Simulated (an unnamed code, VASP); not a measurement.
**YN in VASP and in the unnamed code**

```
Y N
1.0
     0.00000    2.64799    2.64799
     2.64799    0.00000    2.64799
     2.64799    2.64799    0.00000
Y N
1 1
Direct
  0.00944 0.99056 0.00944
  0.75000 0.75000 0.75000
```

Alike in both runs: task single point; functional PBE; k mesh 6 × 6 × 6; occupations gaussian, width 0.1 eV; no spin polarisation.

|  | VASP | unnamed code |
| --- | --- | --- |
| version | VASP 6.6.1 | unnamed code |
| potentials or method | VASP PAW PBE potentials, release 64 (Y_sv, N), cutoff 600 eV | scalar-relativistic, plane waves, PAW |
| valence electrons in the cell | 16 | 16 |

|  | VASP | unnamed code | unnamed code less VASP |
| --- | --- | --- | --- |
| gap on the k mesh at the Fermi level (eV) | 2.02 | 2.03 | +0.014 |
| least direct gap on the mesh (eV) | 2.23 | 2.23 | +0.003 |
| pressure (GPa) | -1.2 | -1.0 | +0.23 |
| traceless stress, the component that is largest in VASP (GPa) | -1.25 | -1.25 | 0.000 |
| rms of the force components (eV/Å) | 0.225 | 0.225 | -0.0002 |

Atom by atom the forces differ by 0.000 eV/Å (rms over components). With one functional, cell and mesh, what is left measures potentials, basis and numerics.

How long it took:

|  | VASP | unnamed code |
| --- | --- | --- |
| wall time | not given | 3.7 s |
| run on | 1 core | 1 thread |
| processor | AMD EPYC 7R43 (Zen 3) | not recorded |
| launch command | `mpirun -np 1 vasp_std > vasp.out` | `dft run input.yaml --threads 1 --pin off --max-ram 1331MiB --backend cpu --events-out ev --progress --plain --runs-dir out` |

Each run was timed once on a shared host, so it is rough. A run may also have computed things that aren't shown. The unnamed code was a development build.
